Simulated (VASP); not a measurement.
Input of a VASP 6.6.1 run:

Contents of INCAR:

```
ALGO     = Normal         # electronic algorithm
DIPOL    = 0.5 0.5 0.392
EDIFF    = 1E-6           # SCF threshold, eV
ENCUT    = 520            # plane-wave cutoff, eV
GGA      = PE             # functional
IDIPOL   = 3            
ISIF     = 2              # what is computed and relaxed
ISMEAR   = 0              # smearing method
IVDW     = 12             # dispersion correction
LASPH    = T              # aspherical terms in the spheres
LCHARG   = F              # write CHGCAR
LDIPOL   = T            
LREAL    = F              # projectors in reciprocal space
LWAVE    = F              # write WAVECAR
NBANDS   = 31             # bands
NELM     = 100            # most SCF steps
PREC     = Accurate       # precision mode
SIGMA    = 0.05           # smearing width, eV
```

The input KPOINTS:

```
k-points
0
Gamma
  9 9 1
```

The input POSCAR:

```
PtS2
1.0
    3.5415277692      0.0000000000      0.0000000000
   -1.7707638846      3.0670530163      0.0000000000
    0.0000000000      0.0000000000     22.4670602589
S Pt
4 2
Direct
    0.6666666667      0.3333333333      0.2002932270
    0.3333333333      0.6666666667      0.3108341745
    0.3333333333      0.8333333333      0.4728491403
    0.0000000000      1.1666666667      0.5833900879
    0.0000000000      0.0000000000      0.2555637007
   -0.3333333333      0.5000000000      0.5281196141
```

Potentials or basis: VASP PAW PBE potentials, release 64 (S, Pt).

Launch:

```console
$ cat potpaw_PBE.64/S/POTCAR potpaw_PBE.64/Pt/POTCAR > POTCAR
$ mpirun -np 1 vasp_std > vasp.out
```

Task: Estimate the dispersion energy per atom.

Result: -0.310 eV.

Task: Predict the band gap on the k mesh.

Result: 1.48 eV (least direct gap 1.58 eV).

Task: What does it give for the largest force?

Result: 0.044 eV/Å.

Forces in eV/Å, atoms in the order of the input:
```
S    0.004 -0.008  0.043
S    0.009 -0.019 -0.021
S   -0.009  0.019  0.021
S   -0.004  0.008 -0.043
Pt  -0.003  0.010  0.043
Pt   0.003 -0.010 -0.043
```

Caveat: the cell differs from its parent crystal (layers slid over each other); spin-orbit coupling is left out, which moves the levels of the heavy elements.

The PBE+D3(BJ) single point behind this (6 atoms in its input) took 2.9 min of wall time on one MPI rank of Intel Xeon 6975P-C (Granite Rapids). The host was shared with other jobs, which can slow a run.
